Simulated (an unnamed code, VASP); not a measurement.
## Pt in VASP and in the unnamed code

```
Pt
1.0
     0.00000    2.30175    1.44826
     2.30175    0.00000    1.44826
     2.30175    2.30175    0.00000
Pt
1
Direct
  0.00000 0.00000 0.00000
```

Alike in both runs: task single point; functional LDA; k mesh 22 × 22 × 22; occupations gaussian, width 0.15 eV; no spin polarisation.

|  | VASP | unnamed code |
| --- | --- | --- |
| version | VASP 6.6.1 | unnamed code |
| potentials or method | VASP PAW LDA potentials, release 64 (Pt), cutoff 520 eV | scalar-relativistic, plane waves, PAW |
| valence electrons in the cell | 10 | 18 |

|  | VASP | unnamed code | unnamed code less VASP |
| --- | --- | --- | --- |
| gap on the k mesh at the Fermi level (eV) | none | none | - |
| pressure (GPa) | -7.7 | -8.4 | -0.70 |
| traceless stress, the component that is largest in VASP (GPa) | -7.87 | -8.12 | -0.242 |

LDA's correlation is that of Perdew and Zunger in VASP and of Perdew and Wang (1992) in the unnamed code. A gap of «none» marks a metal or a gap that the smearing closes. VASP's potentials hold 10 valence electrons a cell and the unnamed code's 18, so a difference there can come from the potentials and not from the codes.

Spin-orbit coupling is off throughout.

Cost of the runs:

- unnamed code: 5 s of wall time on 1 thread of an Intel Xeon 6975P-C (Granite Rapids), started by `dft run input.yaml --threads 1 --pin off --max-ram 2048MiB --backend cpu --events-out ev --progress --plain --runs-dir out`.

Each run was timed once on a shared host, so it is rough. A time includes anything else that the run computed. The unnamed code was a development build.
